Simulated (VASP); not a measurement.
Write the native input for VASP 6.6.1 that does the following.

- Task: single point
- Functional: PBE
- Potentials or basis: VASP PAW PBE potentials, release 64 (Rh_pv, Be)
- Cutoff: 600 eV
- k mesh: 5 × 5 × 5
- Occupations: fermi-dirac, width 0.1077 eV
- Spin: no spin polarisation
- Dipole correction: no
- Further INCAR settings: ALGO = Normal; EDIFF = 1e-06; NBANDS = 32

The structure of BeRh3 lies in POSCAR:

```
BeRh3
1.0
    3.6900140000      0.0000000000      0.0000000000
    0.0000000000      3.6900140000      0.0000000000
    0.0000000000      0.0000000000      3.6900140000
Rh Be
3 1
Direct
    0.0000000000      0.5000000000      0.5000000000
    0.5000000000      0.0000000000      0.5000000000
    0.5000000000      0.5000000000      0.0000000000
    0.0000000000      0.0000000000      0.0000000000
```

The input as run:

INCAR

```
PREC = Accurate ; ENCUT = 600
EDIFF = 1E-6 ; ISMEAR = -1
SIGMA = 0.1077 ; LREAL = False
LASPH = True ; NELM = 120
ALGO = Normal ; ISIF = 2
LWAVE = False ; LCHARG = False
GGA = PE ; NBANDS = 32
GGA_COMPAT = False
```

KPOINTS

```
regular mesh
0
Gamma
  5 5 5
```

Potentials or basis: VASP PAW PBE potentials, release 64 (Rh_pv, Be).

The run is started by

```console
$ cat potpaw_PBE.64/Rh_pv/POTCAR potpaw_PBE.64/Be/POTCAR > POTCAR
$ mpirun -np 1 vasp_std > vasp.out
```

Results of the run:

* Pressure: 7.6 GPa
* Band gap on the k mesh: zero (an odd number of electrons rules out a gap without spin polarisation)

Caveat: the cell stands under pressure.

Wall time 17 s on 1 thread of Intel Xeon 8481C, with other jobs on the host, peak memory 0.17 GiB.
